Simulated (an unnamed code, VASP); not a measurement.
Mg4Se: VASP beside the unnamed code

The input INCAR:

```
SYSTEM = Mg4Se
  PREC = Accurate
  ENCUT = 600
  EDIFF = 1E-6
  ISMEAR = 0
  SIGMA = 0.1
  LREAL = .False.
  LASPH = .True.
  NELM = 100
  ALGO = Normal
  ISIF = 3
  LWAVE = .False.
  LCHARG = .False.
  GGA = PE
  IBRION = 2
  NSW = 100
  EDIFFG = -0.01
```

The input KPOINTS:

```
regular mesh
0
Gamma
  6 6 6
  0 0 0
```

POSCAR

```
Mg4Se
1.0
    3.2475896892     -5.6662309770      0.0000000000
    3.2475896892      5.6662309770      0.0000000000
    0.0000000000      0.0000000000      6.3664128729
Mg Se
8 2
Direct
    0.4823151370      0.2157145503      0.8268336782
    0.5176848630      0.7842854497      0.8268336782
    0.9823151370      0.7157145503      0.6731663218
    0.7842854497      0.5176848630      0.1731663218
    0.7157145503      0.9823151370      0.3268336782
    0.2157145503      0.4823151370      0.1731663218
    0.2842854497      0.0176848630      0.3268336782
    0.0176848630      0.2842854497      0.6731663218
    0.0000000000      0.0000000000      0.0000000000
    0.5000000000      0.5000000000      0.5000000000
```

Input for the unnamed code:

```yaml
crystal:
  lattice:
    - [3.2475896892, -5.666230977, 0.0]
    - [3.2475896892, 5.666230977, 0.0]
    - [0.0, 0.0, 6.3664128729]
  atoms:
    - { symbol: Mg, position: [0.482315137, 0.2157145503, 0.8268336782] }
    - { symbol: Mg, position: [0.517684863, 0.7842854497, 0.8268336782] }
    - { symbol: Mg, position: [0.982315137, 0.7157145503, 0.6731663218] }
    - { symbol: Mg, position: [0.7842854497, 0.517684863, 0.1731663218] }
    - { symbol: Mg, position: [0.7157145503, 0.982315137, 0.3268336782] }
    - { symbol: Mg, position: [0.2157145503, 0.482315137, 0.1731663218] }
    - { symbol: Mg, position: [0.2842854497, 0.017684863, 0.3268336782] }
    - { symbol: Mg, position: [0.017684863, 0.2842854497, 0.6731663218] }
    - { symbol: Se, position: [0.0, 0.0, 0.0] }
    - { symbol: Se, position: [0.5, 0.5, 0.5] }
basis:
  ecutwfc: 420
kpoints:
  mp_grid: { grid: [6, 6, 6] }
hamiltonian:
  xc: pbe
scf:
  occupations: { method: gaussian, width: 0.1 }
output:
  forces: true
  stress: true
  eigenvalues: true
  write_density: true
  write_potential: true
  elf: true
  volumetric_format: npy
relax:
  adjacent_minimum: "off"
  f_tol: 0.01
  max_steps: 80
  cell: { stress_tol: 0.05 }
```

Change from the starting cell: species swapped into the Sn4Au type (Ccce, No. 68).

Alike in both runs: task relaxation of cell and atoms; functional PBE; k mesh 6 × 6 × 6; occupations gaussian, width 0.1 eV; no spin polarisation.

```csv
,VASP,unnamed code
version,VASP 6.6.1,unnamed code
potentials or method,"VASP PAW PBE potentials, release 64 (Mg, Se)","scalar-relativistic, plane waves, PAW"
plane-wave cutoff (eV),600,420
valence electrons in the cell,28,112
```

|  | VASP | unnamed code | unnamed code less VASP |
| --- | --- | --- | --- |
| gap on the k mesh at the Fermi level, each at its own relaxed structure (eV) | none | none | - |
| relaxed volume (Å³/atom) | 23.85 | 23.93 | +0.082 |
| relaxed length of the cell vector where the two differ most in proportion (Å) | 6.682 | 6.696 | +0.0140 |

A gap of «none» marks a metal or a gap that the smearing closes. VASP's potentials hold 28 valence electrons a cell and the unnamed code's 112, so a difference there can come from the potentials and not from the codes.

How long it took:

- unnamed code: 192 s of wall time on 1 thread of an Intel Xeon Platinum 8488C (Sapphire Rapids), started by `dft run input.yaml --threads 1 --pin off --max-ram 2560MiB --backend cpu --events-out ev --progress --plain --runs-dir out`.

Each time is that of a single run on a host shared with other jobs, which can slow it. The unnamed code's time covers its whole relaxation, of 6 steps. The unnamed code was a development build.
